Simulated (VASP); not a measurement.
SiWS2N, 5 atoms in the cell. It takes space group P4/mmm (No. 123, tetragonal). Conventional cell: a = 4.193 Å, b = 4.193 Å, c = 4.193 Å, α = 90.00°, β = 90.00°, γ = 90.00°. Si (site symmetry 4/mmm) has 4 S at 2.10 Å and 2 N at 2.10 Å within 2.8 Å. W (site symmetry 4/mmm) has 8 S at 2.97 Å and 4 N at 2.97 Å and 8 Si at 3.63 Å within 3.9 Å. Within 2.8 Å of S (site symmetry mmm) lie 2 Si at 2.10 Å. N (site symmetry 4/mmm) has 2 Si at 2.10 Å within 2.8 Å. 

* Program: VASP 6.6.1
* Task: single point
* Functional: PBE
* Potentials or basis: VASP PAW PBE potentials, release 64 (Si, W_sv, S, N)
* Cutoff: 600 eV
* k mesh: 4 × 4 × 4
* Occupations: gaussian, width 0.1 eV
* Spin: collinear spin, ferrimagnetic start
* Starting moments: [0.01, 2.31, -0.09, -0.09, -0.45] μB
* Dipole correction: no
* Further INCAR settings: ALGO = Normal; EDIFF = 1e-06; NBANDS = 30

Potentials or basis: VASP PAW PBE potentials, release 64 (Si, W_sv, S, N).

Command:

```console
$ cat potpaw_PBE.64/Si/POTCAR potpaw_PBE.64/W_sv/POTCAR potpaw_PBE.64/S/POTCAR potpaw_PBE.64/N/POTCAR > POTCAR
$ mpirun -np 1 vasp_std > vasp.out
```

Hardware: 1 thread of Intel Xeon 8481C (shared host).

Q: How long does it take, and how much memory?

A: It took 120 s on 1 thread of Intel Xeon 8481C, on a shared host, peak memory 0.29 GiB. Counts: scf iterations 17, k points 18.
